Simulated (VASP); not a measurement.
# NdTl2P3 (P-62m) in VASP: relaxation of cell and atoms with PBE

Aim: the relaxation of cell and atoms of NdTl2P3 with PBE.

Everything below comes from runs of VASP 6.6.1. Logs are shortened: lines on timing, memory, paths and dates and some standing lists are left out, and cuts for length are marked.

### 1 The cell of the first run

Symmetry: P-62m, No. 189, hexagonal system. The conventional cell has a = 4.574 Å, b = 4.574 Å, c = 9.130 Å, α = 90.00°, β = 90.00°, γ = 120.00°. Within 4.3 Å of Nd (site symmetry -62m) lie 2 Tl at 3.24 Å. Tl (site symmetry 3m) has 3 P at 2.16 Å and 1 Tl at 2.65 Å within 2.9 Å. P (site symmetry m2m) has 2 Tl at 2.16 Å and 6 P at 2.50 to 2.95 Å within 3.0 Å.

The cell was generated, and may not be a known phase.

### 2 Relaxation of cell and atoms, PBE

The input, INCAR:

```
SYSTEM = NdTl2P3
ALGO = Normal
EDIFF = 1E-7
EDIFFG = -0.08
ENCUT = 500
GGA = PE
GGA_COMPAT = .False.
IBRION = 2
ISIF = 3
ISMEAR = 0
LASPH = .True.
LCHARG = .False.
LMAXMIX = 6
LREAL = .False.
LWAVE = .False.
NELM = 200
NELMIN = 4
NSW = 36
PREC = Accurate
SIGMA = 0.2
```

The input, KPOINTS:

```
k-points
0
Gamma
  4 4 2
  0 0 0
```

The input, POSCAR:

```
NdTl2P3
1.0
    4.5744979200      0.0000000000      0.0000000000
   -2.2872489600      3.9616314100      0.0000000000
    0.0000000000      0.0000000000      9.1297770900
Nd Tl P
1 2 3
Direct
    0.0000000000      0.0000000000      0.0000000000
    0.0000000000      0.0000000000      0.6451412400
    0.0000000000      0.0000000000      0.3548587600
    0.6277855800      0.0000000000      0.5000000000
    0.0000000000      0.6277855800      0.5000000000
    0.3722144200      0.3722144200      0.5000000000
```

Potentials or basis: VASP PAW PBE potentials, release 64 (Nd_3, Tl_d, P), 4f in core.

Started as:

```
$ cat potpaw_PBE.64/Nd_3/POTCAR potpaw_PBE.64/Tl_d/POTCAR potpaw_PBE.64/P/POTCAR > POTCAR
$ mpirun -np 1 vasp_std > vasp.out
```

OUTCAR:

```text
SYSTEM = NdTl2P3
   EDIFF = 1E-7
   EDIFFG = -0.08
   ENCUT = 500
   GGA = PE
   IBRION = 2
   ISIF = 3
   ISMEAR = 0
   LASPH = .True.
   LREAL = .False.
   NELM = 200
   NELMIN = 4
   NSW = 36
   PREC = Accurate

 ion  position               nearest neighbor table
   1  0.000  0.000  0.000-   2 3.24   3 3.24
   2  0.000  0.000  0.645-   4 2.16   5 2.16   6 2.16   3 2.65   4 3.16   5 3.16   6 3.16   1 3.24

   3  0.000  0.000  0.355-   4 2.16   5 2.16   6 2.16   2 2.65   4 3.16   5 3.16   6 3.16   1 3.24

   4  0.628  0.000  0.500-   2 2.16   3 2.16   6 2.50   5 2.50   6 2.50   5 2.50   5 2.95   6 2.95
                             3 3.16   2 3.16
   5  0.000  0.628  0.500-   2 2.16   3 2.16   6 2.50   6 2.50   4 2.50   4 2.50   4 2.95   6 2.95
                             2 3.16   3 3.16
   6  0.372  0.372  0.500-   2 2.16   3 2.16   5 2.50   5 2.50   4 2.50   4 2.50   4 2.95   5 2.95
                             2 3.16   3 3.16

  LATTYP: Found a hexagonal cell.
 ALAT       =     4.5744979200
 C/A-ratio  =     1.9957987193

  Lattice vectors:

 A1 = (   4.5744979200,   0.0000000000,   0.0000000000)
 A2 = (  -2.2872489600,   3.9616314100,   0.0000000000)
 A3 = (   0.0000000000,   0.0000000000,   9.1297770900)

Analysis of symmetry for initial positions (statically):
=====================================================================
 Subroutine PRICEL returns:
 Original cell was already a primitive cell.

 Routine SETGRP: Setting up the symmetry group for a
 hexagonal supercell.

 Subroutine GETGRP returns: Found 12 space group operations
 (whereof 12 operations were pure point group operations)
 out of a pool of 24 trial point group operations.

The static configuration has the point symmetry D_3h.

Analysis of symmetry for dynamics (positions and initial velocities):
=====================================================================
 Subroutine PRICEL returns:
 Original cell was already a primitive cell.

 Routine SETGRP: Setting up the symmetry group for a
 hexagonal supercell.

 Subroutine GETGRP returns: Found 12 space group operations
 (whereof 12 operations were pure point group operations)
 out of a pool of 24 trial point group operations.

The dynamic configuration has the point symmetry D_3h.

 Subroutine INISYM returns: Found 12 space group operations
 (whereof 12 operations are pure point group operations),
 and found     1 'primitive' translations

----------------------------------------------------------------------------------------

                                     Primitive cell

  volume of cell :     165.4542

  direct lattice vectors                    reciprocal lattice vectors
     4.574497920  0.000000000  0.000000000     0.218603225  0.126210631  0.000000000
    -2.287248960  3.961631410  0.000000000     0.000000000  0.252421262  0.000000000
     0.000000000  0.000000000  9.129777090     0.000000000  0.000000000  0.109531699

  length of vectors
     4.574497920  4.574497921  9.129777090     0.252421262  0.252421262  0.109531699

  position of ions in fractional coordinates (direct lattice)
     0.000000000  0.000000000  0.000000000
     0.000000000  0.000000000  0.645141240
     0.000000000  0.000000000  0.354858760
     0.627785580  0.000000000  0.500000000
     0.000000000  0.627785580  0.500000000
     0.372214420  0.372214420  0.500000000

  ion indices of the primitive-cell ions
   primitive index   ion index
                 1           1
                 2           2
                 3           3
                 4           4
                 5           5
                 6           6

----------------------------------------------------------------------------------------

 KPOINTS: k-points

Automatic generation of k-mesh.
 Grid dimensions read from file:
 generate k-points for:    4    4    2

 Generating k-lattice:

  Cartesian coordinates                     Fractional coordinates (reciprocal lattice)
     0.054650806  0.031552658  0.000000000     0.250000000  0.000000000  0.000000000
     0.000000000  0.063105315  0.000000000     0.000000000  0.250000000  0.000000000
     0.000000000  0.000000000  0.054765850     0.000000000  0.000000000  0.500000000

  Length of vectors
     0.063105316  0.063105315  0.054765850

  Shift w.r.t. Gamma in fractional coordinates (k-lattice)
     0.000000000  0.000000000  0.000000000

 Subroutine IBZKPT returns following result:
 ===========================================

 Found      8 irreducible k-points:

 Following reciprocal coordinates:
            Coordinates               Weight
  0.000000  0.000000  0.000000      1.000000
  0.250000  0.000000  0.000000      6.000000
  0.500000  0.000000  0.000000      3.000000
  0.250000  0.250000  0.000000      6.000000
  0.000000  0.000000  0.500000      1.000000
  0.250000  0.000000  0.500000      6.000000
  0.500000  0.000000  0.500000      3.000000
  0.250000  0.250000  0.500000      6.000000
   k-points           NKPTS =      8   k-points in BZ     NKDIM =      8   number of bands    NBANDS=     31
   number of dos      NEDOS =    301   number of ions     NIONS =      6
   total plane-waves  NPLWV =  90720
   dimension x,y,z NGX =    36 NGY =   36 NGZ =   70
   dimension x,y,z NGXF=    72 NGYF=   72 NGZF=  140
   ions per type =               1   2   3
   NGX,Y,Z   is equivalent  to a cutoff of  13.08, 13.08, 12.75 a.u.
   NGXF,Y,Z  is equivalent  to a cutoff of  26.17, 26.17, 25.49 a.u.
 SYSTEM =  NdTl2P3
   PREC   = accura    normal or accurate (medium, high low for compatibility)
   ISTART =      0    job   : 0-new  1-cont  2-samecut
   ICHARG =      2    charge: 1-file 2-atom 10-const
   ISPIN  =      1    spin polarized calculation?
   LNONCOLLINEAR =      F non collinear calculations
   LSORBIT =      F    spin-orbit coupling
   LASPH  =      T    aspherical Exc in radial PAW
   ENCUT  =  500.0 eV  36.75 Ry    6.06 a.u.   8.34  8.34 16.65*2*pi/ulx,y,z
   NELM   =    200;   NELMIN=  4; NELMDL= -5     # of ELM steps
   EDIFF  = 0.1E-06   stopping-criterion for ELM
   LREAL  =      F    real-space projection
   EDIFFG = -.8E-01   stopping-criterion for IOM
   NSW    =     36    number of steps for IOM
   IBRION =      2    ionic relax: 0-MD 1-quasi-New 2-CG
   NFREE  =      1    steps in history (QN), initial steepest desc. (CG)
   ISIF   =      3    stress and relaxation
   ISYM   =      2    0-nonsym 1-usesym 2-fastsym
   POTIM  = 0.5000    time-step for ionic-motion
   TEBEG  =    0.0;   TEEND  =   0.0 temperature during run
   PSTRESS=    0.0 pullay stress
   NELECT =      52.0000    total number of electrons
   NUPDOWN=      -1.0000    fix difference up-down
   EMIN   =  10.00;   EMAX   =-10.00  energy-range for DOS
   EFERMI =   0.00;   METHOD = LEGACY
   ISMEAR =     0;   SIGMA  =   0.20  broadening in eV -4-tet -1-fermi 0-gaus
   EFERMI_NEDOS =   21; number of points for ismear=-14 and -15
   IALGO  =     38    algorithm
   IMIX   =      4    mixing-type and parameters
     AMIX     =   0.40;   BMIX     =  1.00
     AMIX_MAG =   1.60;   BMIX_MAG =  1.00
  volume/ion in A,a.u.               =      27.58       186.09
  Fermi-wavevector in a.u.,A,eV,Ry     =   1.113055  2.103369 16.856149  1.238892
  Thomas-Fermi vector in A             =   2.249636
   LORBIT       =      0    0 simple, 1 ext, 2 COOP (PROOUT), +10 PAW based schemes
   GGA     = PE    functional components
   LHFCALC =     F    Hartree Fock is set to
   AEXX    =    0.0000 exact exchange contribution
   IVDW    =     0    specifies the selected vdW correction
   LEPSILON=     F    determine dielectric tensor
   LRPA    =     F    only Hartree local field effects (RPA)
 conjugate gradient relaxation of ions
 non-spin polarized calculation
 Gauss-broadening in eV      SIGMA  =   0.20
  energy-cutoff  :      500.00
  volume of cell :      165.45
 maximum number of plane-waves:      4234
 NGX is ok and might be reduce to    36

--------------------------------------- Ionic step        1  -------------------------------------------

 number of electron      51.9999999 magnetization

 Free energy of the ion-electron system (eV)
  ---------------------------------------------------
  ext. energy  EPLUGINS =         0.00000000
  ---------------------------------------------------
  free energy    TOTEN  =       -10.92411065 eV

  energy without entropy =      -10.81357277  energy(sigma->0) =      -10.86884171

 E-fermi :   5.2938     XC(G=0):  -8.9812

 val. band max:        5.2608771482   @ k =   0.2500   0.2500   0.0000
 cond. band min:       5.3083389742   @ k =   0.5000   0.0000   0.5000
 fundamental gap:      0.0474618260
 Fermi energy:         5.2937877143

 k-point     1 :       0.0000    0.0000    0.0000
  band No.  band energies     occupation
      1     -34.1066      2.00000
      2     -15.1278      2.00000
      3     -15.1278      2.00000
      4     -15.0717      2.00000
      5     -12.3173      2.00000
      6      -9.9906      2.00000
[... 374 lines left out ...]
  FREE ENERGIE OF THE ION-ELECTRON SYSTEM (eV)
  ---------------------------------------------------
  free  energy   TOTEN  =       -16.7644622363 eV

  energy  without entropy=      -16.4763301981  energy(sigma->0) =      -16.62039622

[... ionic steps 4 to 19 ...]

--------------------------------------- Ionic step       20  -------------------------------------------

 number of electron      51.9999992 magnetization

------------------------ aborting loop because EDIFF is reached ----------------------------------------

  FORCE on cell =-STRESS in cart. coord.  units (eV):
  Direction    XX          YY          ZZ          XY          YZ          ZX
  --------------------------------------------------------------------------------------
  -------------------------------------------------------------------------------------
  Total       -0.6432210     -0.6432210      1.0607936      0.0000000      0.0000000      0.0000000
  in kB       -5.5819382     -5.5819382      9.2056765      0.0000000      0.0000000      0.0000000
  external PRESSURE =      -0.6527333 kB  Pullay stress =       0.0000000 kB
[... 65 lines left out ...]
  energy  without entropy=      -22.1078145995  energy(sigma->0) =      -22.14481260

--------------------------------------- Ionic step       22  -------------------------------------------

 number of electron      51.9999999 magnetization

 Free energy of the ion-electron system (eV)
  ---------------------------------------------------
  ext. energy  EPLUGINS =         0.00000000
  ---------------------------------------------------
  free energy    TOTEN  =       -22.19456415 eV

  energy without entropy =      -22.11082136  energy(sigma->0) =      -22.15269275

 E-fermi :   4.2124     XC(G=0):  -8.8215

 val. band max:        4.0400741733   @ k =   0.2500   0.0000   0.5000
 cond. band min:       4.2432886733   @ k =   0.2500   0.2500   0.5000
 fundamental gap:      0.2032145000
 Fermi energy:         4.2123715980

 k-point     1 :       0.0000    0.0000    0.0000
  band No.  band energies     occupation
      1     -35.0532      2.00000
      2     -16.1727      2.00000
      3     -15.9940      2.00000
      4     -15.9940      2.00000
      5     -11.2626      2.00000
      6      -7.3611      2.00000
[... 294 lines left out ...]
  FREE ENERGIE OF THE ION-ELECTRON SYSTEM (eV)
  ---------------------------------------------------
  free  energy   TOTEN  =       -22.1945641462 eV

  energy  without entropy=      -22.1108213634  energy(sigma->0) =      -22.15269275

 reached required accuracy - stopping structural energy minimisation
```

It took 17 min on 1 thread of Intel Xeon Platinum 8488C (Sapphire Rapids), shared host; peak memory 0.32 GiB.

Results:

| Property | Result |
| --- | --- |
| Free energy | -22.1946 eV |
| Relaxed volume | 30.70 Å³/atom |
| Relaxed cell | a = 4.361 Å, b = 4.361 Å, c = 11.183 Å, α = 90.00°, β = 90.00°, γ = 120.00° |
| Space group after relaxing (to 0.1 Å) | P-62m (No. 189) |
| Energy gained by relaxing | 1878.4 meV/atom |
| Ionic steps | 22 |
| Pressure after relaxing | 0.0 GPa |
| Largest force after relaxing | 0.022 eV/Å |
| Band gap on the k mesh | zero (bands 26 and 27 overlap by 0.89 eV) |

Forces on the atoms (eV/Å):
```
Nd   0.000  0.000  0.000
Tl   0.000  0.000 -0.008
Tl   0.000  0.000  0.008
P   -0.022  0.000  0.000
P    0.011 -0.019  0.000
P    0.011  0.019  0.000
```

Stress tensor (GPa, compression positive):
```
-0.09  0.00  0.00
 0.00 -0.09  0.00
 0.00  0.00  0.11
```

The path:
| step | energy change (eV) | largest force (eV/Å) | pressure (GPa) | volume (Å³) |
| --- | --- | --- | --- | --- |
| 1 | 0.0000 | 17.7837 | 37.87 | 165.45 |
| 2 | -4.8519 | 0.8842 | -4.40 | 375.08 |
| 3 | -5.8404 | 1.0021 | -4.82 | 346.06 |
| 4 | -6.7918 | 1.0912 | -5.12 | 320.76 |
| 5 | -10.1346 | 0.5996 | -3.44 | 234.68 |
| 6 | -10.2912 | 1.4135 | 2.88 | 198.07 |
| 7 | -10.4869 | 0.2779 | -1.26 | 216.30 |
| 8 | -10.5062 | 0.3520 | -0.39 | 211.33 |
| 9 | -10.5058 | 0.2942 | -0.58 | 212.32 |
| 10 | -10.6419 | 0.4545 | -0.42 | 209.72 |
| 11 | -10.9121 | 0.7820 | -0.04 | 200.94 |
| 12 | -10.0021 | 1.1582 | 6.00 | 179.66 |
| 13 | -10.9390 | 0.7517 | 0.22 | 198.74 |
| 14 | -11.0354 | 0.3977 | -0.42 | 198.98 |
| 15 | -11.0834 | 0.3002 | -1.14 | 199.23 |
| 16 | -11.1594 | 0.3434 | -0.12 | 190.38 |
| 17 | -11.1702 | 0.3899 | 0.51 | 185.84 |
| 18 | -11.2164 | 0.2856 | 0.23 | 185.17 |
| 19 | -11.2329 | 0.1776 | 0.11 | 184.52 |
| 20 | -11.2577 | 0.1820 | -0.07 | 184.62 |
| 21 | -11.2577 | 0.1893 | -0.07 | 184.62 |
| 22 | -11.2705 | 0.0222 | -0.02 | 184.23 |

Final structure:
```
CELL_PARAMETERS angstrom
4.36147 0.00000 0.00000
-2.18074 3.77715 0.00000
0.00000 0.00000 11.18288
ATOMIC_POSITIONS crystal
Nd 0.00000 0.00000 0.00000
Tl 0.00000 0.00000 0.71592
Tl 0.00000 0.00000 0.28408
P 0.64565 0.00000 0.50000
P 0.00000 0.64565 0.50000
P 0.35435 0.35435 0.50000
```

Caveat: the k points lie up to 0.42 Å⁻¹ apart in the final cell, too coarse for converged energies and pressures of a metal; a cell axis changed by over 15 % at a fixed basis, so the end point is rough; spin-orbit coupling is left out, which moves the levels of the heavy elements; the 4f electrons are frozen in the core, so they carry no moment and show no levels. Spin polarisation is off, so any magnetic state and its effect on volume and gap are missing.

The gap in the log of VASP goes by the Fermi energy; the results here count the filled bands.